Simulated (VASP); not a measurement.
# KF (Fm-3m) in VASP: relaxation of volume and atoms at fixed shape with LDA

Aim: the relaxation of volume and atoms at fixed shape of KF with LDA.

Program: VASP 6.6.1. These are calculated values, not measurements. Logs are shortened: lines on timing, memory, paths and dates and some standing lists are left out, and cuts for length are marked.

## Step 1: The cell of the first run

The structure is cubic, space group Fm-3m (No. 225). Conventional cell: a = 5.344 Å, b = 5.344 Å, c = 5.344 Å, α = 90.00°, β = 90.00°, γ = 90.00°. Within 3.5 Å of K (site symmetry m-3m) lie 6 F at 2.67 Å. F (site symmetry m-3m) has 6 K at 2.67 Å within 3.5 Å.

## Step 2: Relaxation of volume and atoms at fixed shape, LDA

Contents of INCAR:

```
ALGO     = Normal         # electronic algorithm
EDIFF    = 1E-7           # SCF threshold, eV
EDIFFG   = -0.03          # ionic threshold
ENCUT    = 600            # plane-wave cutoff, eV
GGA_COMPAT= False        
IBRION   = 2              # ionic algorithm
ISIF     = 8              # what is computed and relaxed
ISMEAR   = 0              # smearing method
LASPH    = True           # aspherical terms in the spheres
LCHARG   = False          # write CHGCAR
LREAL    = False          # projectors in reciprocal space
LWAVE    = False          # write WAVECAR
NELM     = 120            # most SCF steps
NELMIN   = 4            
NSW      = 80             # ionic steps
PREC     = Accurate       # precision mode
SIGMA    = 0.01           # smearing width, eV
```

Contents of KPOINTS:

```
k-points
0
Gamma
  7 7 7
```

Contents of POSCAR:

```
KF
1.0
    0.0000000000      2.6718500000      2.6718500000
    2.6718500000      0.0000000000      2.6718500000
    2.6718500000      2.6718500000      0.0000000000
K F
1 1
Direct
    0.0000000000      0.0000000000      0.0000000000
    0.5000000000      0.5000000000      0.5000000000
```

Potentials or basis: VASP PAW LDA potentials, release 64 (K_sv, F).

Command:

```console
$ cat potpaw_LDA.64/K_sv/POTCAR potpaw_LDA.64/F/POTCAR > POTCAR
$ mpirun -np 1 vasp_std > vasp.out
```

OUTCAR:

```text
EDIFF = 1E-7
   EDIFFG = -0.03
   ENCUT = 600
   IBRION = 2
   ISIF = 8
   ISMEAR = 0
   LASPH = True
   LREAL = False
   NELM = 120
   NELMIN = 4
   NSW = 80
   PREC = Accurate

 ion  position               nearest neighbor table
   1  0.000  0.000  0.000-   2 2.67   2 2.67   2 2.67   2 2.67   2 2.67   2 2.67
   2  0.500  0.500  0.500-   1 2.67   1 2.67   1 2.67   1 2.67   1 2.67   1 2.67

  LATTYP: Found a face centered cubic cell.
 ALAT       =     5.3437000000

  Lattice vectors:

 A1 = (   0.0000000000,   2.6718500000,   2.6718500000)
 A2 = (   2.6718500000,   0.0000000000,   2.6718500000)
 A3 = (   2.6718500000,   2.6718500000,   0.0000000000)

Analysis of symmetry for initial positions (statically):
=====================================================================
 Subroutine PRICEL returns:
 Original cell was already a primitive cell.

 Routine SETGRP: Setting up the symmetry group for a
 face centered cubic supercell.

 Subroutine GETGRP returns: Found 48 space group operations
 (whereof 48 operations were pure point group operations)
 out of a pool of 48 trial point group operations.

The static configuration has the point symmetry O_h .

Analysis of symmetry for dynamics (positions and initial velocities):
=====================================================================
 Subroutine PRICEL returns:
 Original cell was already a primitive cell.

 Routine SETGRP: Setting up the symmetry group for a
 face centered cubic supercell.

 Subroutine GETGRP returns: Found 48 space group operations
 (whereof 48 operations were pure point group operations)
 out of a pool of 48 trial point group operations.

The dynamic configuration has the point symmetry O_h .

 Subroutine INISYM returns: Found 48 space group operations
 (whereof 48 operations are pure point group operations),
 and found     1 'primitive' translations

----------------------------------------------------------------------------------------

                                     Primitive cell

  volume of cell :      38.1475

  direct lattice vectors                    reciprocal lattice vectors
     0.000000000  2.671850000  2.671850000    -0.187136254  0.187136254  0.187136254
     2.671850000  0.000000000  2.671850000     0.187136254 -0.187136254  0.187136254
     2.671850000  2.671850000  0.000000000     0.187136254  0.187136254 -0.187136254

  length of vectors
     3.778566507  3.778566507  3.778566507     0.324129500  0.324129500  0.324129500

  position of ions in fractional coordinates (direct lattice)
     0.000000000  0.000000000  0.000000000
     0.500000000  0.500000000  0.500000000

  ion indices of the primitive-cell ions
   primitive index   ion index
                 1           1
                 2           2

----------------------------------------------------------------------------------------

 KPOINTS: k-points

Automatic generation of k-mesh.
 Grid dimensions read from file:
 generate k-points for:    7    7    7

 Generating k-lattice:

  Cartesian coordinates                     Fractional coordinates (reciprocal lattice)
    -0.026733751  0.026733751  0.026733751     0.142857143  0.000000000  0.000000000
     0.026733751 -0.026733751  0.026733751     0.000000000  0.142857143  0.000000000
     0.026733751  0.026733751 -0.026733751     0.000000000  0.000000000  0.142857143

  Length of vectors
     0.046304214  0.046304214  0.046304214

  Shift w.r.t. Gamma in fractional coordinates (k-lattice)
     0.000000000  0.000000000  0.000000000

 Subroutine IBZKPT returns following result:
 ===========================================

 Found     20 irreducible k-points:

 Following reciprocal coordinates:
            Coordinates               Weight
  0.000000  0.000000  0.000000      1.000000
  0.142857  0.000000  0.000000      8.000000
  0.285714  0.000000  0.000000      8.000000
  0.428571  0.000000  0.000000      8.000000
  0.142857  0.142857  0.000000      6.000000
  0.285714  0.142857  0.000000     24.000000
[... 12 lines left out ...]
 -0.428571  0.428571  0.142857     24.000000
 -0.285714  0.428571  0.142857     24.000000
   k-points           NKPTS =     20   k-points in BZ     NKDIM =     20   number of bands    NBANDS=     12
   number of dos      NEDOS =    301   number of ions     NIONS =      2
   total plane-waves  NPLWV =  27000
   dimension x,y,z NGX =    30 NGY =   30 NGZ =   30
   dimension x,y,z NGXF=    60 NGYF=   60 NGZF=   60
   ions per type =               1   1
   NGX,Y,Z   is equivalent  to a cutoff of  13.20, 13.20, 13.20 a.u.
   NGXF,Y,Z  is equivalent  to a cutoff of  26.40, 26.40, 26.40 a.u.
 SYSTEM =  unknown system
   PREC   = accura    normal or accurate (medium, high low for compatibility)
   ISTART =      0    job   : 0-new  1-cont  2-samecut
   ICHARG =      2    charge: 1-file 2-atom 10-const
   ISPIN  =      1    spin polarized calculation?
   LNONCOLLINEAR =      F non collinear calculations
   LSORBIT =      F    spin-orbit coupling
   LASPH  =      T    aspherical Exc in radial PAW
   ENCUT  =  600.0 eV  44.10 Ry    6.64 a.u.   7.55  7.55  7.55*2*pi/ulx,y,z
   NELM   =    120;   NELMIN=  4; NELMDL= -5     # of ELM steps
   EDIFF  = 0.1E-06   stopping-criterion for ELM
   LREAL  =      F    real-space projection
   EDIFFG = -.3E-01   stopping-criterion for IOM
   NSW    =     80    number of steps for IOM
   IBRION =      2    ionic relax: 0-MD 1-quasi-New 2-CG
   NFREE  =      1    steps in history (QN), initial steepest desc. (CG)
   ISIF   =      8    stress and relaxation
   ISYM   =      2    0-nonsym 1-usesym 2-fastsym
   POTIM  = 0.5000    time-step for ionic-motion
   TEBEG  =    0.0;   TEEND  =   0.0 temperature during run
   PSTRESS=    0.0 pullay stress
   NELECT =      16.0000    total number of electrons
   NUPDOWN=      -1.0000    fix difference up-down
   EMIN   =  10.00;   EMAX   =-10.00  energy-range for DOS
   EFERMI =   0.00;   METHOD = LEGACY
   ISMEAR =     0;   SIGMA  =   0.01  broadening in eV -4-tet -1-fermi 0-gaus
   EFERMI_NEDOS =   21; number of points for ismear=-14 and -15
   IALGO  =     38    algorithm
   IMIX   =      4    mixing-type and parameters
     AMIX     =   0.40;   BMIX     =  1.00
     AMIX_MAG =   1.60;   BMIX_MAG =  1.00
  volume/ion in A,a.u.               =      19.07       128.72
  Fermi-wavevector in a.u.,A,eV,Ry     =   1.225442  2.315750 20.431978  1.501708
  Thomas-Fermi vector in A             =   2.360480
   LORBIT       =      0    0 simple, 1 ext, 2 COOP (PROOUT), +10 PAW based schemes
   GGA     = CA    functional components
   LHFCALC =     F    Hartree Fock is set to
   AEXX    =    0.0000 exact exchange contribution
   IVDW    =     0    specifies the selected vdW correction
   LEPSILON=     F    determine dielectric tensor
   LRPA    =     F    only Hartree local field effects (RPA)
 conjugate gradient relaxation of ions
 non-spin polarized calculation
 Gauss-broadening in eV      SIGMA  =   0.01
  energy-cutoff  :      600.00
  volume of cell :       38.15
 maximum number of plane-waves:      1299
 NGX is ok and might be reduce to    30

--------------------------------------- Ionic step        1  -------------------------------------------

 number of electron      15.9999997 magnetization

 Free energy of the ion-electron system (eV)
  ---------------------------------------------------
  ext. energy  EPLUGINS =         0.00000000
  ---------------------------------------------------
  free energy    TOTEN  =        -9.03606871 eV

  energy without entropy =       -9.03606871  energy(sigma->0) =       -9.03606871

------------------------ aborting loop because EDIFF is reached ----------------------------------------

  FORCE on cell =-STRESS in cart. coord.  units (eV):
  Direction    XX          YY          ZZ          XY          YZ          ZX
  --------------------------------------------------------------------------------------
  -------------------------------------------------------------------------------------
  Total       -0.8194707     -0.8194707     -0.8194707      0.0000000     -0.0000000      0.0000000
  in kB      -34.4173791    -34.4173791    -34.4173791      0.0000000     -0.0000000      0.0000000
  external PRESSURE =     -34.4173791 kB  Pullay stress =       0.0000000 kB

 VOLUME and BASIS-vectors are now :
 -----------------------------------------------------------------------------
  energy-cutoff  :      600.00
  volume of cell :       38.15
      direct lattice vectors                 reciprocal lattice vectors
     0.000000000  2.671850000  2.671850000    -0.187136254  0.187136254  0.187136254
     2.671850000  0.000000000  2.671850000     0.187136254 -0.187136254  0.187136254
     2.671850000  2.671850000  0.000000000     0.187136254  0.187136254 -0.187136254
[... 37 lines left out ...]
 POSITION                                       TOTAL-FORCE (eV/Angst)
 -----------------------------------------------------------------------------------
      0.00000      0.00000      0.00000        -0.000000     -0.000000     -0.000000
      2.61904      2.61904      2.61904         0.000000      0.000000      0.000000
 -----------------------------------------------------------------------------------
    total drift:                                0.000000      0.000000      0.000000

  FREE ENERGIE OF THE ION-ELECTRON SYSTEM (eV)
  ---------------------------------------------------
  free  energy   TOTEN  =        -9.0720821479 eV

  energy  without entropy=       -9.0720821479  energy(sigma->0) =       -9.07208215

--------------------------------------- Ionic step        3  -------------------------------------------

 number of electron      16.0000003 magnetization

 Free energy of the ion-electron system (eV)
  ---------------------------------------------------
  ext. energy  EPLUGINS =         0.00000000
  ---------------------------------------------------
  free energy    TOTEN  =        -9.07966531 eV

  energy without entropy =       -9.07966531  energy(sigma->0) =       -9.07966531

 E-fermi :  -2.8835     XC(G=0):  -9.5862

 val. band max:       -2.9469139667   @ k =   0.0000   0.0000   0.0000
 cond. band min:       3.3713575876   @ k =   0.0000   0.0000   0.0000
 fundamental gap:      6.3182715542
 Fermi energy:        -2.8834661199

 k-point     1 :       0.0000    0.0000    0.0000
  band No.  band energies     occupation
      1     -28.3373      2.00000
      2     -21.2129      2.00000
      3     -11.7179      2.00000
      4     -11.7179      2.00000
      5     -11.7179      2.00000
      6      -2.9469      2.00000
      7      -2.9469      2.00000
      8      -2.9469      2.00000
      9       3.3714      0.00000
     10       7.8200      0.00000
     11       7.8200      0.00000
     12       7.8200      0.00000

 k-point     2 :       0.1429    0.0000    0.0000
  band No.  band energies     occupation
      1     -28.3068      2.00000
      2     -21.2443      2.00000
      3     -11.7854      2.00000
      4     -11.7263      2.00000
      5     -11.7263      2.00000
      6      -3.1678      2.00000
      7      -3.0375      2.00000
      8      -3.0375      2.00000
      9       3.9888      0.00000
     10       7.4676      0.00000
     11       8.1301      0.00000
     12       8.1301      0.00000
[... 290 lines left out ...]
 POSITION                                       TOTAL-FORCE (eV/Angst)
 -----------------------------------------------------------------------------------
      0.00000      0.00000      0.00000         0.000000      0.000000      0.000000
      2.58614      2.58614      2.58614        -0.000000     -0.000000      0.000000
 -----------------------------------------------------------------------------------
    total drift:                                0.000000      0.000000      0.000000

  FREE ENERGIE OF THE ION-ELECTRON SYSTEM (eV)
  ---------------------------------------------------
  free  energy   TOTEN  =        -9.0796653086 eV

  energy  without entropy=       -9.0796653086  energy(sigma->0) =       -9.07966531

 reached required accuracy - stopping structural energy minimisation
```

Run time: 24 s. Hardware: 1 thread of Intel Xeon 8481C, shared host; peak memory 0.16 GiB.

Results:

```
Free energy                           : -9.0797 eV
Relaxed volume                        : 17.30 Å³/atom
Relaxed cell                          : a = 3.657 Å, b = 3.657 Å, c = 3.657 Å, α = 60.00°, β = 60.00°, γ = 60.00°
Space group after relaxing (to 0.1 Å) : Fm-3m (No. 225)
Energy gained by relaxing             : 21.8 meV/atom
Ionic steps                           : 3
Pressure after relaxing               : -0.1 GPa
Band gap on the k mesh                : 6.32 eV
```

The path:
```
step  energy change (eV)  largest force (eV/Å)  pressure (GPa)  volume (Å³)
   1              0.0000                0.0000           -3.44        38.15
   2             -0.0360                0.0000           -1.64        35.93
   3             -0.0436                0.0000           -0.13        34.59
```

Final structure:
```
CELL_PARAMETERS angstrom
0.00000 2.58614 2.58614
2.58614 0.00000 2.58614
2.58614 2.58614 0.00000
ATOMIC_POSITIONS crystal
K 0.00000 0.00000 0.00000
F 0.50000 0.50000 0.50000
```
